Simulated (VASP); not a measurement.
# MgSnO2 (Pm) in VASP: notebook

MgSnO2 is run at these levels: PBE; tasks: single point.

All numbers are computed with VASP 6.6.1; they aren't measurements. Logs are shortened: lines on timing, memory, paths and dates and some standing lists are left out, and cuts for length are marked.

## 1. The cell of the first run

Symmetry: Pm, No. 6, monoclinic system. Conventional cell: a = 3.589 Å, b = 3.432 Å, c = 5.309 Å, α = 90.00°, β = 104.45°, γ = 90.00°. Mg (site symmetry m) has 4 O at 1.99 to 2.15 Å within 2.6 Å. Sn (site symmetry m) has 3 O at 2.07 to 2.24 Å within 2.7 Å. O (site symmetry m) has 2 Mg at 1.99 Å and 1 Sn at 2.07 Å within 2.6 Å. Within 2.7 Å of O (site symmetry m) lie 2 Mg at 2.06 to 2.15 Å and 2 Sn at 2.24 Å.

## 2. Single point, PBE

Contents of INCAR:

```
SYSTEM = MgSnO2
PREC = Accurate
ENCUT = 600
EDIFF = 1E-6
ISMEAR = 0
SIGMA = 0.1
LREAL = .False.
LASPH = .True.
NELM = 120
ALGO = Normal
ISIF = 2
LWAVE = .False.
LCHARG = .True.
GGA = PE
LELF = .True.
LVHAR = .True.
NBANDS = 22
GGA_COMPAT = .False.
```

Contents of KPOINTS:

```
Automatic mesh
0
Gamma
  6 6 4
  0 0 0
```

Contents of POSCAR:

```
MgSnO2
1.0
    3.5888175669      0.0000000000      0.0000000000
    0.0000000000      3.4320908210      0.0000000000
   -1.3247386245      0.0000000000      5.1412253594
Mg Sn O
1 1 2
Direct
    0.4994121583      0.0000000000      0.5061734796
    0.9892478463      0.5000000000      0.9659233306
    0.4192355805      0.5000000000      0.3084876595
    0.0921044149      0.0000000000      0.7194155302
```

Potentials or basis: VASP PAW PBE potentials, release 64 (Mg, Sn_d, O).

On the command line:

```bash
> cat potpaw_PBE.64/Mg/POTCAR potpaw_PBE.64/Sn_d/POTCAR potpaw_PBE.64/O/POTCAR > POTCAR
> mpirun -np 1 vasp_std > vasp.out
```

OUTCAR:

```text
SYSTEM = MgSnO2
   PREC = Accurate
   ENCUT = 600
   EDIFF = 1E-6
   ISMEAR = 0
   LREAL = .False.
   LASPH = .True.
   NELM = 120
   ISIF = 2
   GGA = PE

 ion  position               nearest neighbor table
   1  0.499  0.000  0.506-   3 1.99   3 1.99   4 2.06   4 2.15   2 3.14   2 3.14   2 3.45   2 3.45

   2  0.989  0.500  0.966-   3 2.07   4 2.24   4 2.24   1 3.14   1 3.14   1 3.45   1 3.45
   3  0.419  0.500  0.308-   1 1.99   1 1.99   2 2.07
   4  0.092  0.000  0.719-   1 2.06   1 2.15   2 2.24   2 2.24

  LATTYP: Found a simple monoclinic cell.
 ALAT       =     3.5888175669
 B/A-ratio  =     0.9563291410
 C/A-ratio  =     1.4793606137
 COS(beta)  =    -0.2495196571

  Lattice vectors:

 A1 = (   3.5888175669,   0.0000000000,   0.0000000000)
 A2 = (   0.0000000000,   3.4320908210,   0.0000000000)
 A3 = (  -1.3247386245,   0.0000000000,   5.1412253594)

Analysis of symmetry for initial positions (statically):
=====================================================================
 Subroutine PRICEL returns:
 Original cell was already a primitive cell.

 Routine SETGRP: Setting up the symmetry group for a
 simple monoclinic supercell.

 Subroutine GETGRP returns: Found  2 space group operations
 (whereof  2 operations were pure point group operations)
 out of a pool of  4 trial point group operations.

The static configuration has the point symmetry C_1h.

Analysis of symmetry for dynamics (positions and initial velocities):
=====================================================================
 Subroutine PRICEL returns:
 Original cell was already a primitive cell.

 Routine SETGRP: Setting up the symmetry group for a
 simple monoclinic supercell.

 Subroutine GETGRP returns: Found  2 space group operations
 (whereof  2 operations were pure point group operations)
 out of a pool of  4 trial point group operations.

The dynamic configuration has the point symmetry C_1h.

 Subroutine INISYM returns: Found  2 space group operations
 (whereof  2 operations are pure point group operations),
 and found     1 'primitive' translations

----------------------------------------------------------------------------------------

                                     Primitive cell

  volume of cell :      63.3252

  direct lattice vectors                    reciprocal lattice vectors
     3.588817567  0.000000000  0.000000000     0.278643308  0.000000000  0.071797972
     0.000000000  3.432090821  0.000000000     0.000000000  0.291367581  0.000000000
    -1.324738624  0.000000000  5.141225359     0.000000000  0.000000000  0.194506160

  length of vectors
     3.588817567  3.432090821  5.309155358     0.287744752  0.291367581  0.194506160

  position of ions in fractional coordinates (direct lattice)
     0.499412158  0.000000000  0.506173480
     0.989247846  0.500000000  0.965923331
     0.419235581  0.500000000  0.308487660
     0.092104415  0.000000000  0.719415530

  ion indices of the primitive-cell ions
   primitive index   ion index
                 1           1
                 2           2
                 3           3
                 4           4

----------------------------------------------------------------------------------------

 KPOINTS: Automatic mesh

Automatic generation of k-mesh.
 Grid dimensions read from file:
 generate k-points for:    6    6    4

 Generating k-lattice:

  Cartesian coordinates                     Fractional coordinates (reciprocal lattice)
     0.046440551  0.000000000  0.011966329     0.166666667  0.000000000 -0.000000000
     0.000000000  0.048561263  0.000000000     0.000000000  0.166666667  0.000000000
     0.000000000  0.000000000  0.048626540     0.000000000  0.000000000  0.250000000

  Length of vectors
     0.047957459  0.048561263  0.048626540

  Shift w.r.t. Gamma in fractional coordinates (k-lattice)
     0.000000000  0.000000000  0.000000000

 Subroutine IBZKPT returns following result:
 ===========================================

 Found     56 irreducible k-points:

 Following reciprocal coordinates:
            Coordinates               Weight
  0.000000  0.000000  0.000000      1.000000
  0.166667  0.000000 -0.000000      2.000000
  0.333333  0.000000 -0.000000      2.000000
  0.500000  0.000000 -0.000000      1.000000
  0.000000  0.166667  0.000000      2.000000
  0.166667  0.166667 -0.000000      4.000000
[... 16 lines left out ...]
  0.000000  0.166667  0.250000      4.000000
  0.166667  0.166667  0.250000      4.000000
 [... further k-points ...]
   k-points           NKPTS =     56   k-points in BZ     NKDIM =     56   number of bands    NBANDS=     22
   number of dos      NEDOS =    301   number of ions     NIONS =      4
   total plane-waves  NPLWV =  35280
   dimension x,y,z NGX =    30 NGY =   28 NGZ =   42
   dimension x,y,z NGXF=    60 NGYF=   56 NGZF=   84
   ions per type =               1   1   2
   NGX,Y,Z   is equivalent  to a cutoff of  13.90, 13.56, 13.15 a.u.
   NGXF,Y,Z  is equivalent  to a cutoff of  27.79, 27.13, 26.30 a.u.
 SYSTEM =  MgSnO2
   PREC   = accura    normal or accurate (medium, high low for compatibility)
   ISTART =      0    job   : 0-new  1-cont  2-samecut
   ICHARG =      2    charge: 1-file 2-atom 10-const
   ISPIN  =      1    spin polarized calculation?
   LNONCOLLINEAR =      F non collinear calculations
   LSORBIT =      F    spin-orbit coupling
   LASPH  =      T    aspherical Exc in radial PAW
   ENCUT  =  600.0 eV  44.10 Ry    6.64 a.u.   7.17  6.85 10.60*2*pi/ulx,y,z
   NELM   =    120;   NELMIN=  2; NELMDL= -5     # of ELM steps
   EDIFF  = 0.1E-05   stopping-criterion for ELM
   LREAL  =      F    real-space projection
   EDIFFG = 0.1E-04   stopping-criterion for IOM
   NSW    =      0    number of steps for IOM
   IBRION =     -1    ionic relax: 0-MD 1-quasi-New 2-CG
   NFREE  =      0    steps in history (QN), initial steepest desc. (CG)
   ISIF   =      2    stress and relaxation
   ISYM   =      2    0-nonsym 1-usesym 2-fastsym
   POTIM  = 0.5000    time-step for ionic-motion
   TEBEG  =    0.0;   TEEND  =   0.0 temperature during run
   PSTRESS=    0.0 pullay stress
   NELECT =      28.0000    total number of electrons
   NUPDOWN=      -1.0000    fix difference up-down
   EMIN   =  10.00;   EMAX   =-10.00  energy-range for DOS
   EFERMI =   0.00;   METHOD = LEGACY
   ISMEAR =     0;   SIGMA  =   0.10  broadening in eV -4-tet -1-fermi 0-gaus
   EFERMI_NEDOS =   21; number of points for ismear=-14 and -15
   IALGO  =     38    algorithm
   IMIX   =      4    mixing-type and parameters
     AMIX     =   0.40;   BMIX     =  1.00
     AMIX_MAG =   1.60;   BMIX_MAG =  1.00
  volume/ion in A,a.u.               =      15.83       106.83
  Fermi-wavevector in a.u.,A,eV,Ry     =   1.247198  2.356862 21.163885  1.555502
  Thomas-Fermi vector in A             =   2.381341
   LORBIT       =      0    0 simple, 1 ext, 2 COOP (PROOUT), +10 PAW based schemes
   GGA     = PE    functional components
   LHFCALC =     F    Hartree Fock is set to
   AEXX    =    0.0000 exact exchange contribution
   IVDW    =     0    specifies the selected vdW correction
   LEPSILON=     F    determine dielectric tensor
   LRPA    =     F    only Hartree local field effects (RPA)
 non-spin polarized calculation
 Gauss-broadening in eV      SIGMA  =   0.10
  energy-cutoff  :      600.00
  volume of cell :       63.33
 maximum number of plane-waves:      2131
 NGX is ok and might be reduce to    30
   NGX = 15   NGY = 13   NGZ = 21

 number of electron      27.9999993 magnetization

 Free energy of the ion-electron system (eV)
  ---------------------------------------------------
  ext. energy  EPLUGINS =         0.00000000
  ---------------------------------------------------
  free energy    TOTEN  =       -22.23875789 eV

  energy without entropy =      -22.23875789  energy(sigma->0) =      -22.23875789

 E-fermi :   4.8597     XC(G=0):  -9.6897

 val. band max:        4.4350085061   @ k =   0.1667   0.5000   0.2500
 cond. band min:       5.7799338555   @ k =   0.0000   0.0000   0.5000
 fundamental gap:      1.3449253494
 Fermi energy:         4.8596994938

 k-point     1 :       0.0000    0.0000    0.0000
  band No.  band energies     occupation
      1     -16.6946      2.00000
      2     -16.5313      2.00000
      3     -16.4871      2.00000
      4     -16.4251      2.00000
      5     -16.4038      2.00000
      6     -13.8080      2.00000
[... 14 lines left out ...]
     21      15.9504      0.00000
     22      16.8340      0.00000

 k-point     2 :       0.1667    0.0000   -0.0000
  band No.  band energies     occupation
      1     -16.6921      2.00000
      2     -16.5302      2.00000
      3     -16.4890      2.00000
      4     -16.4218      2.00000
      5     -16.4067      2.00000
      6     -13.7367      2.00000
[... 14 lines left out ...]
     21      15.6973      0.00000
     22      16.4015      0.00000

 k-point     3 :       0.3333    0.0000   -0.0000
  band No.  band energies     occupation
      1     -16.6895      2.00000
      2     -16.5321      2.00000
      3     -16.4935      2.00000
      4     -16.4117      2.00000
      5     -16.4086      2.00000
      6     -13.5798      2.00000
[... 14 lines left out ...]
     21      15.6326      0.00000
     22      16.3922      0.00000
[... 476 lines left out ...]
 k-point    23 :       0.0000    0.1667    0.2500
  band No.  band energies     occupation
      1     -16.6756      2.00000
      2     -16.5395      2.00000
      3     -16.5114      2.00000
      4     -16.4189      2.00000
      5     -16.4123      2.00000
      6     -13.5825      2.00000
[... 14 lines left out ...]
     21      15.2875      0.00000
     22      16.0879      0.00000

 k-point    24 :       0.1667    0.1667    0.2500
  band No.  band energies     occupation
      1     -16.6740      2.00000
      2     -16.5401      2.00000
      3     -16.5086      2.00000
      4     -16.4209      2.00000
      5     -16.4095      2.00000
      6     -13.4929      2.00000
[... 14 lines left out ...]
     21      15.5120      0.00000
     22      15.7348      0.00000

 [... further k-points ...]

------------------------ aborting loop because EDIFF is reached ----------------------------------------

  FORCE on cell =-STRESS in cart. coord.  units (eV):
  Direction    XX          YY          ZZ          XY          YZ          ZX
  --------------------------------------------------------------------------------------
  -------------------------------------------------------------------------------------
  Total       -0.0704289     -0.0577585     -0.0556718      0.0000000      0.0000000      0.0142781
  in kB       -1.7819049     -1.4613349     -1.4085408      0.0000000      0.0000000      0.3612467
  external PRESSURE =      -1.5505935 kB  Pullay stress =       0.0000000 kB

 VOLUME and BASIS-vectors are now :
 -----------------------------------------------------------------------------
  energy-cutoff  :      600.00
  volume of cell :       63.33
      direct lattice vectors                 reciprocal lattice vectors
     3.588817567  0.000000000  0.000000000     0.278643308  0.000000000  0.071797972
     0.000000000  3.432090821  0.000000000     0.000000000  0.291367581  0.000000000
    -1.324738624  0.000000000  5.141225359     0.000000000  0.000000000  0.194506160

 POSITION                                       TOTAL-FORCE (eV/Angst)
 -----------------------------------------------------------------------------------
      1.12175      0.00000      2.60235        -0.000284      0.000000      0.017051
      2.27063      1.71605      4.96603        -0.064323      0.000000     -0.015940
      1.09589      1.71605      1.58600         0.032744      0.000000      0.055394
     -0.62249      0.00000      3.69868         0.031863      0.000000     -0.056506
 -----------------------------------------------------------------------------------
    total drift:                                0.000107     -0.000000      0.000333

  FREE ENERGIE OF THE ION-ELECTRON SYSTEM (eV)
  ---------------------------------------------------
  free  energy   TOTEN  =       -22.2387578862 eV

  energy  without entropy=      -22.2387578862  energy(sigma->0) =      -22.23875789
```

It took 74 s on 1 thread of Intel Xeon 8259CL, shared host; peak memory 0.25 GiB.

What came out:

```yaml
Free_energy: -22.2388 eV
Pressure: -0.2 GPa
Largest_force: 0.066 eV/Å
Band_gap_on_the_k_mesh: 1.34 eV (least direct gap 1.85 eV)
```

Forces in eV/Å, atoms in the order of the input:
```
Mg   0.000  0.000  0.017
Sn  -0.064  0.000 -0.016
O    0.033  0.000  0.055
O    0.032  0.000 -0.057
```

Caveat: spin-orbit coupling is left out, which moves the levels of the heavy elements.

## 3. Single point, PBE

Contents of INCAR:

```
SYSTEM = MgSnO2
  PREC = Accurate
  ENCUT = 600
  EDIFF = 1E-6
  ISMEAR = 0
  SIGMA = 0.02
  LREAL = .FALSE.
  LASPH = .TRUE.
  NELM = 120
  ALGO = Normal
  ISIF = 2
  LWAVE = .FALSE.
  LCHARG = .TRUE.
  GGA = PE
  LELF = .TRUE.
  LVHAR = .TRUE.
  NBANDS = 22
  GGA_COMPAT = .FALSE.
```

Contents of KPOINTS:

```
regular mesh
0
G
  8 8 6
  0 0 0
```

Contents of POSCAR:

```
MgSnO2
1.0
    3.5954290053      0.0000000000      0.0000284714
    0.0000000000      3.4317852192      0.0000000000
   -1.3271383146      0.0000000000      5.1320002561
Mg Sn O
1 1 2
Direct
    0.4996154231      0.0000000000      0.5065425126
    0.9888910087      0.5000000000      0.9658890727
    0.4194096785      0.5000000000      0.3085138397
    0.0920838897      0.0000000000      0.7190545749
```

Potentials or basis: VASP PAW PBE potentials, release 64 (Mg, Sn_d, O).

On the command line:

```bash
> cat potpaw_PBE.64/Mg/POTCAR potpaw_PBE.64/Sn_d/POTCAR potpaw_PBE.64/O/POTCAR > POTCAR
> mpirun -np 1 vasp_std > vasp.out
```

OUTCAR:

```text
SYSTEM = MgSnO2
   PREC = Accurate
   ENCUT = 600
   EDIFF = 1E-6
   ISMEAR = 0
   LREAL = .FALSE.
   LASPH = .TRUE.
   NELM = 120
   ISIF = 2
   GGA = PE

 ion  position               nearest neighbor table
   1  0.500  0.000  0.507-   3 1.99   3 1.99   4 2.06   4 2.15   2 3.13   2 3.13   2 3.45   2 3.45

   2  0.989  0.500  0.966-   3 2.07   4 2.24   4 2.24   1 3.13   1 3.13   1 3.45   1 3.45
   3  0.419  0.500  0.309-   1 1.99   1 1.99   2 2.07
   4  0.092  0.000  0.719-   1 2.06   1 2.15   2 2.24   2 2.24

[... 804 lines left out ...]
  --------------------------------------------------------------------------------------
  -------------------------------------------------------------------------------------
  Total       -0.0923589     -0.0573557     -0.0382861      0.0000000      0.0000000      0.0231935
  in kB       -2.3368498     -1.4512053     -0.9687081      0.0000000      0.0000000      0.5868392
  external PRESSURE =      -1.5855877 kB  Pullay stress =       0.0000000 kB

 VOLUME and BASIS-vectors are now :
 -----------------------------------------------------------------------------
  energy-cutoff  :      600.00
  volume of cell :       63.32
      direct lattice vectors                 reciprocal lattice vectors
     3.595429005  0.000000000  0.000028471     0.278130357  0.000000000  0.071924675
     0.000000000  3.431785219  0.000000000     0.000000000  0.291393527  0.000000000
    -1.327138315  0.000000000  5.132000256    -0.000001543  0.000000000  0.194855398

 POSITION                                       TOTAL-FORCE (eV/Angst)
 -----------------------------------------------------------------------------------
      1.12408      0.00000      2.59959        -0.001580      0.000000      0.005588
      2.27362      1.71589      4.95697        -0.052548      0.000000     -0.011615
      1.09852      1.71589      1.58331         0.029041      0.000000      0.046589
     -0.62320      0.00000      3.69019         0.025087      0.000000     -0.040562
 -----------------------------------------------------------------------------------
    total drift:                                0.000160     -0.000000      0.000320

  FREE ENERGIE OF THE ION-ELECTRON SYSTEM (eV)
  ---------------------------------------------------
  free  energy   TOTEN  =       -22.2393543604 eV

  energy  without entropy=      -22.2393543604  energy(sigma->0) =      -22.23935436
```

OSZICAR:

```text
N       E                     dE             d eps       ncg     rms          rms(c)
DAV:   1     0.273490417464E+03    0.27349E+03   -0.14932E+04  5926   0.177E+03
DAV:   2     0.876712042990E+01   -0.26472E+03   -0.24612E+03  6122   0.480E+02
DAV:   3    -0.255017992149E+02   -0.34269E+02   -0.33741E+02  6904   0.141E+02
DAV:   4    -0.266260653887E+02   -0.11243E+01   -0.11231E+01  6536   0.279E+01
DAV:   5    -0.266487961843E+02   -0.22731E-01   -0.22730E-01  7100   0.430E+00    0.120E+01
DAV:   6    -0.223600696079E+02    0.42887E+01   -0.22527E+01  8760   0.542E+01    0.521E+00
DAV:   7    -0.222680011602E+02    0.92068E-01   -0.16586E+00  5840   0.836E+00    0.242E+00
DAV:   8    -0.222404124759E+02    0.27589E-01   -0.21963E-01  6650   0.379E+00    0.619E-01
DAV:   9    -0.222384511058E+02    0.19614E-02   -0.29693E-02  8664   0.152E+00    0.256E-01
DAV:  10    -0.222387828565E+02   -0.33175E-03   -0.47670E-03  6104   0.459E-01    0.144E-01
DAV:  11    -0.222393456276E+02   -0.56277E-03   -0.15638E-03  6260   0.302E-01    0.458E-02
DAV:  12    -0.222393348189E+02    0.10809E-04   -0.21807E-04  7856   0.130E-01    0.150E-02
DAV:  13    -0.222393518628E+02   -0.17044E-04   -0.58133E-05  6224   0.512E-02    0.668E-03
DAV:  14    -0.222393539840E+02   -0.21212E-05   -0.48405E-06  6494   0.196E-02    0.310E-03
DAV:  15    -0.222393543604E+02   -0.37636E-06   -0.11516E-06  5238   0.752E-03
   1 F= -.22239354E+02 E0= -.22239354E+02  d E =-.351555E-19
```

Wall time 2.8 min (1 thread of Intel Xeon 8259CL, shared host); peak memory 0.35 GiB.

Results:

```yaml
Free_energy: -22.2394 eV
Pressure: -0.2 GPa
Largest_force: 0.055 eV/Å
Band_gap_on_the_k_mesh: 1.27 eV (least direct gap 1.84 eV)
```

Forces in eV/Å, atoms in the order of the input:
```
Mg  -0.002  0.000  0.006
Sn  -0.053  0.000 -0.012
O    0.029  0.000  0.047
O    0.025  0.000 -0.041
```

Stress tensor (GPa, compression positive):
```
-0.23  0.00  0.06
 0.00 -0.15  0.00
 0.06  0.00 -0.10
```

Caveat: spin-orbit coupling is left out, which moves the levels of the heavy elements. A k mesh can miss the band edges.
